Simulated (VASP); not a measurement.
Input of a VASP 6.6.1 run:

The input INCAR:

```
SYSTEM = CuO2
  PREC = Accurate
  ENCUT = 820
  EDIFF = 1E-6
  ISMEAR = 0
  SIGMA = 0.1
  LREAL = .False.
  LASPH = .True.
  NELM = 200
  ALGO = Normal
  ISIF = 2
  LWAVE = .False.
  LCHARG = .False.
  LMAXMIX = 4
  LDAU = .True.
  LDAUTYPE = 2
  LDAUL = 2 -1
  LDAUU = 4 0
  LDAUJ = 0 0
  LDAUPRINT = 1
  GGA = PE
  NBANDS = 22
  GGA_COMPAT = .False.
```

The input KPOINTS:

```
Automatic mesh
0
Gamma
  14 14 14
  0 0 0
```

File POSCAR:

```
CuO2
1.0
    0.0000000000      2.4441472340      2.4441472340
    2.4441472340      0.0000000000      2.4441472340
    2.4441472340      2.4441472340      0.0000000000
Cu O
1 2
Direct
    0.0000000000      0.0000000000      0.0000000000
    0.2500000000      0.2500000000      0.2500000000
    0.7500000000      0.7500000000      0.7500000000
```

Potentials or basis: VASP PAW PBE potentials, release 64 (Cu_sv_GW, O).

The run is started by

```console
$ cat potpaw_PBE.64/Cu_sv_GW/POTCAR potpaw_PBE.64/O/POTCAR > POTCAR
$ mpirun -np 1 vasp_std > vasp.out
```

**Question.** What does it give for the band gap on the k mesh?

**Answer.** Zero (an odd number of electrons rules out a gap without spin polarisation).

**Question.** Estimate the pressure.

**Answer.** -4.8 GPa.

Eigenvalues of the final occupation matrices:
```csv
site,spin,trace,eigenvalues
site 1 d,1,4.42,0.84 0.84 0.84 0.95 0.95
site 1 d,2,4.42,0.84 0.84 0.84 0.95 0.95
```

Caveat: the cell stands under tension; an odd number of electrons without spin polarisation forces a metal; a magnetic or distorted state may lie lower; U without spin polarisation on a metal has little footing.

The PBE+U single point behind this (3 atoms in its input) took 61 s (wall time) on one MPI rank of Intel Xeon 6975P-C (Granite Rapids). The host was shared with other jobs.
